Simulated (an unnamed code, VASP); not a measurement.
TiC in VASP and in the unnamed code

```
CELL_PARAMETERS angstrom
0.00000 2.16400 2.38040
2.16400 0.00000 2.38040
2.16400 2.16400 0.00000
ATOMIC_POSITIONS crystal
Ti 0.00000 0.00000 0.00000
C 0.50000 0.50000 0.50000
```

Change from the starting cell: strain +0.1000 x Voigt [0, 0, 1, 0, 0, 0], atoms carried along.

Alike in both runs: task single point; functional r2SCAN; k mesh 18 × 18 × 18; occupations gaussian, width 0.15 eV; no spin polarisation.

|  | VASP | unnamed code |
| --- | --- | --- |
| version | VASP 6.6.1 | unnamed code |
| potentials or method | VASP PAW PBE potentials, release 64 (Ti_sv, C) | scalar-relativistic, plane waves, PAW |
| plane-wave cutoff (eV) | 520 | 500 |
| valence electrons in the cell | 16 | 16 |

The unnamed code gave:

```
gap on the k mesh at the Fermi level (eV)                     : none
pressure (GPa)                                                : -17.2
traceless stress, the component that is largest in VASP (GPa) : -13.17
```

**Question.** What did VASP give for the same quantities?

**Answer.** gap on the k mesh at the Fermi level (eV): none; pressure (GPa): -16.5; traceless stress, the component that is largest in VASP (GPa): -13.53.

VASP's potentials were made for PBE, not for r2SCAN. A gap of «none» marks a metal or a gap that the smearing closes.

Run times:

- unnamed code: 11 s of wall time on 1 thread of an Intel Xeon at 2.7 GHz, started by `dft run input.yaml --threads 1 --pin off --max-ram 2560MiB --backend cpu --events-out ev --progress --plain --runs-dir out`.

Each time is that of a single run on a host shared with other jobs, which can slow it. A time includes anything else that the run computed. The unnamed code was a development build. These times show the scale of the cost.
